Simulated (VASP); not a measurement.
Set up this calculation in VASP 6.6.1, as the native input.

* Task: single point
* Functional: PBE
* Dispersion: D3(BJ)
* Potentials or basis: VASP PAW PBE potentials, release 64 (Mo_sv, Te, F)
* Cutoff: 520 eV
* k mesh: 9 × 9 × 1
* Occupations: gaussian, width 0.1 eV
* Spin: collinear spin
* Starting moments: [0.0, 0.0, 0.0, 1.0] μB
* Dipole correction: yes
* Further INCAR settings: ALGO = Normal; EDIFF = 1e-06; NBANDS = 28; NELMDL = -8

The structure of Te2MoF lies in POSCAR:

```
Te2MoF
1.0
    3.4444289566      0.0000000000      0.0000000000
   -1.7222144783      2.9829629779      0.0000000000
    0.0000000000      0.0000000000     19.2553066880
Mo Te F
1 2 1
Direct
    0.0000000000      0.0000000000      0.3052484928
    0.3333333333      0.6666666667      0.4027620444
    0.6666666667      0.3333333333      0.2077349411
    0.5000000000      1.3333333333      0.4819480287
```

These files were run (other wordings do the same):

INCAR

```
SYSTEM = Te2MoF
ALGO     = Normal         ! electronic algorithm
DIPOL    = 0.5 0.5 0.349
EDIFF    = 1E-6           ! SCF threshold, eV
ENCUT    = 520            ! plane-wave cutoff, eV
GGA      = PE             ! functional
GGA_COMPAT= .False.      
IDIPOL   = 3            
ISIF     = 2              ! what is computed and relaxed
ISMEAR   = 0              ! smearing method
ISPIN    = 2              ! spin polarisation
IVDW     = 12             ! dispersion correction
LASPH    = .True.         ! aspherical terms in the spheres
LCHARG   = .True.         ! write CHGCAR
LDIPOL   = .True.       
LELF     = .True.         ! ELF
LMAXMIX  = 4              ! l up to which the mixer works
LORBIT   = 11             ! projections on sites
LREAL    = .False.        ! projectors in reciprocal space
LVACPOTAV= .True.       
LVHAR    = .True.       
LWAVE    = .False.        ! write WAVECAR
MAGMOM   = 0 0 0 1        ! initial moments
NBANDS   = 28             ! bands
NELM     = 200            ! most SCF steps
NELMDL   = -8           
PREC     = Accurate       ! precision mode
SIGMA    = 0.1            ! smearing width, eV
```

KPOINTS

```
k-points
0
Gamma
  9 9 1
  0 0 0
```

Potentials or basis: VASP PAW PBE potentials, release 64 (Mo_sv, Te, F).

Command:

```bash
$ cat potpaw_PBE.64/Mo_sv/POTCAR potpaw_PBE.64/Te/POTCAR potpaw_PBE.64/F/POTCAR > POTCAR
$ mpirun -np 1 vasp_std > vasp.out
```

It gave:

| Property | Result |
| --- | --- |
| Largest force | 1.314 eV/Å |
| Net moment | 0.00 μB per cell |
| Valence electrons inside the program's atomic spheres | Mo 12.39; Te 3.29, 3.41; F 6.02 |
| Dispersion energy per atom | -0.335 eV |

It took 31 min on 1 thread of Intel Xeon 8259CL, with other jobs on the host, peak memory 0.66 GiB.
